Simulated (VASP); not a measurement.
Input of a VASP 6.6.1 run:

File INCAR:

```
ALGO = Normal ; EDIFF = 1E-6
ENCUT = 500 ; GGA = PE
GGA_COMPAT = False ; ISIF = 2
ISMEAR = 0 ; LASPH = True
LCHARG = False ; LREAL = False
LWAVE = False ; NBANDS = 38
NELM = 120 ; PREC = Accurate
SIGMA = 0.15
```

File KPOINTS:

```
k-points
0
Gamma
  3 3 2
```

Contents of POSCAR:

```
Na4AgS3
1.0
    6.5230541144      0.0000000000      0.0000000000
   -3.2615270572      5.6491305733      0.0000000000
    0.0000000000      0.0000000000      5.2341051452
Na Ag S
4 1 3
Direct
    0.5000000000      0.0000000000      0.0000000000
    0.0000000000      0.5000000000      0.0000000000
    0.5000000000      0.5000000000      0.0000000000
    0.0000000000      0.0000000000      0.0000000000
    0.0000000000      0.0000000000      0.5000000000
    0.5000000000      0.0000000000      0.5000000000
    0.0000000000      0.5000000000      0.5000000000
    0.5000000000      0.5000000000      0.5000000000
```

Potentials or basis: VASP PAW PBE potentials, release 64 (Na_pv, Ag, S).

Run with:

```console
$ cat potpaw_PBE.64/Na_pv/POTCAR potpaw_PBE.64/Ag/POTCAR potpaw_PBE.64/S/POTCAR > POTCAR
$ mpirun -np 1 vasp_std > vasp.out
```

Q: Estimate the band gap on the k mesh.

A: Zero (an odd number of electrons rules out a gap without spin polarisation).

Q: What does it give for the pressure?

A: 0.3 GPa.

Stress tensor (GPa, compression positive):
```
0.29 0.00 0.00
0.00 0.29 0.00
0.00 0.00 0.43
```

Caveat: the k points lie up to 0.60 Å⁻¹ apart, too coarse for converged energies and pressures of a metal.

The PBE single point behind this (8 atoms in its input) took 57 s on one MPI rank of Intel Xeon 8481C. The host was shared with other jobs.
